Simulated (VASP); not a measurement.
# InSbH2: single point with PBE+D3(BJ)

System: InSbH2, a slab with vacuum.

```
In Sb H
1.0
     4.64532    0.00000    0.00000
    -2.32266    4.02297    0.00000
     0.00000    0.00000   18.77456
In Sb H
1 1 2
Direct
  0.33333 0.66667 0.25431
  0.66667 0.33333 0.21305
  0.11422 0.55711 0.44606
  0.88578 0.44289 0.44606
```

* Program: VASP 6.6.1
* Task: single point
* Functional: PBE
* Dispersion: D3(BJ)
* Potentials or basis: VASP PAW PBE potentials, release 64 (In_d, Sb, H)
* Cutoff: 400 eV
* k mesh: 6 × 6 × 1
* Occupations: gaussian, width 0.05 eV
* Spin: no spin polarisation

* Largest force: 3.402 eV/Å
* Band gap on the k mesh: 0.74 eV
* Dispersion energy per atom: -0.085 eV

Forces on the atoms (eV/Å):
```
In   0.000  0.000  0.025
Sb  -0.011 -0.006 -0.011
H   -2.935 -1.695  0.011
H    2.946  1.701 -0.025
```

Levels at points of the mesh, in eV from the valence-band top:
| k point | band 7 | band 8 | band 9 | band 10 | band 11 | band 12 | band 13 | band 14 |
| --- | --- | --- | --- | --- | --- | --- | --- | --- |
| (0.00, 0.00, 0.00) | -5.46 | -2.28 | 0.00 | 0.00 | 0.74 | 3.06 | 4.08 | 4.11 |
| (0.50, 0.00, 0.00) | -5.31 | -4.96 | -1.16 | -0.55 | 1.26 | 2.29 | 3.16 | 5.70 |
| (0.00, 0.50, 0.00) | -5.33 | -4.97 | -1.16 | -0.52 | 1.25 | 2.30 | 3.93 | 5.43 |

It took 66 s on 1 thread of Intel Xeon 8481C (shared host), peak memory 0.35 GiB.

Caveat: spin-orbit coupling is left out, which moves the levels of the heavy elements.
